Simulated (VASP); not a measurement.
Write the native input for VASP 6.6.1 that does the following.

| Property | Result |
| --- | --- |
| Task | single point |
| Functional | PBE |
| Potentials or basis | VASP PAW PBE potentials, release 64 (Ru_pv, Cl) |
| Cutoff | 520 eV |
| k mesh | 4 × 4 × 1 |
| Occupations | gaussian, width 0.1 eV |
| Spin | no spin polarisation |
| Dipole correction | no |
| Further INCAR settings | ALGO = Normal; EDIFF = 1e-06; NBANDS = 100 |

The structure of Ru12Cl lies in POSCAR:

```
Ru12Cl
1.0
    5.4000000000      0.0000000000      0.0000000000
    2.7000000000      4.6765370000      0.0000000000
    0.0000000000      0.0000000000     17.2768000000
Ru Cl
12 1
Direct
    0.0000000000      0.0000000000      0.0578810891
    0.5000000000      0.0000000000      0.0578810891
    0.0000000535      0.4999998931      0.0578810891
    0.5000000535      0.4999998931      0.0578810891
   -0.1676893135      0.3339612196      0.1779336451
    0.3337304727      0.3339616473      0.1779372916
   -0.1667596282      0.8335892563      0.1795322629
    0.3338224051      0.8323674120      0.1779791397
    0.0017156976      0.0016952715      0.2984175889
    0.4966266358      0.0016619135      0.2984177047
    0.0015710316      0.4968171961      0.2984042184
    0.5000940977      0.4998303232      0.2973338234
    1.1671775553      0.1658915561      0.4120876551
```

One way to write it, as run:

INCAR

```
SYSTEM = Ru12Cl
PREC = Accurate
ENCUT = 520
EDIFF = 1E-6
ISMEAR = 0
SIGMA = 0.1
LREAL = .FALSE.
LASPH = .TRUE.
NELM = 80
ALGO = Normal
ISIF = 2
LWAVE = .FALSE.
LCHARG = .FALSE.
GGA = PE
NBANDS = 100
```

KPOINTS

```
Automatic mesh
0
G
  4 4 1
  0 0 0
```

Potentials or basis: VASP PAW PBE potentials, release 64 (Ru_pv, Cl).

Command:

```bash
$ cat potpaw_PBE.64/Ru_pv/POTCAR potpaw_PBE.64/Cl/POTCAR > POTCAR
$ mpirun -np 1 vasp_std > vasp.out
```

Results of the run:

```
Largest force          : 0.070 eV/Å
Band gap on the k mesh : zero (an odd number of electrons rules out a gap without spin polarisation)
```

Caveat: there is no dipole correction, which matters where the two faces differ.

Wall time 33 min on 1 thread of AMD EPYC 7R43 64-Core Processor (Zen 3), with other jobs on the host, peak memory 0.6 GiB.
